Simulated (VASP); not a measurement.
Wanted: the native input for a VASP 6.6.1 run.

- Task: single point
- Functional: PBE
- Dispersion: D3(BJ)
- Potentials or basis: VASP PAW PBE potentials, release 64 (Ta_pv, S)
- Cutoff: 400 eV
- k mesh: 15 × 15 × 1
- Occupations: gaussian, width 0.1 eV
- Spin: no spin polarisation
- Dipole correction: yes
- Further INCAR settings: ALGO = Normal; EDIFF = 1e-06; NBANDS = 18; NELMDL = -8

The structure of TaS2 lies in POSCAR:

```
TaS2
1.0
    3.3440000000      0.0000000000      0.0000000000
   -1.6720000000      2.8959889503      0.0000000000
    0.0000000000      0.0000000000     32.0000000000
Ta S
1 2
Direct
    0.0000000000      0.0000000000      0.5000000000
    0.3333333333      0.6666666667      0.5507031250
    0.6666666667      0.3333333333      0.4492968750
```

The input as run:

INCAR

```
SYSTEM = TaS2
  PREC = Accurate
  ENCUT = 400
  EDIFF = 1E-6
  ISMEAR = 0
  SIGMA = 0.1
  LREAL = .FALSE.
  LASPH = .TRUE.
  NELM = 120
  ALGO = Normal
  ISIF = 2
  LWAVE = .FALSE.
  LCHARG = .FALSE.
  LDIPOL = .TRUE.
  IDIPOL = 3
  DIPOL = 0.5 0.5 0.500
  GGA = PE
  IVDW = 12
  NBANDS = 18
  GGA_COMPAT = .FALSE.
  NELMDL = -8
```

KPOINTS

```
regular mesh
0
G
  15 15 1
  0 0 0
```

Potentials or basis: VASP PAW PBE potentials, release 64 (Ta_pv, S).

Command:

```console
$ cat potpaw_PBE.64/Ta_pv/POTCAR potpaw_PBE.64/S/POTCAR > POTCAR
$ mpirun -np 1 vasp_std > vasp.out
```

Results of the run:

```yaml
Largest_force: 1.192 eV/Å
Band_gap_on_the_k_mesh: zero (an odd number of electrons rules out a gap without spin polarisation)
Dispersion_energy_per_atom: -0.280 eV
```

Caveat: spin-orbit coupling is left out, which moves the levels of the heavy elements; an odd number of electrons without spin polarisation forces a metal; a magnetic or distorted state may lie lower.

Wall time 4.6 min on 1 thread of Intel Xeon 8481C, with other jobs on the host, peak memory 0.4 GiB.
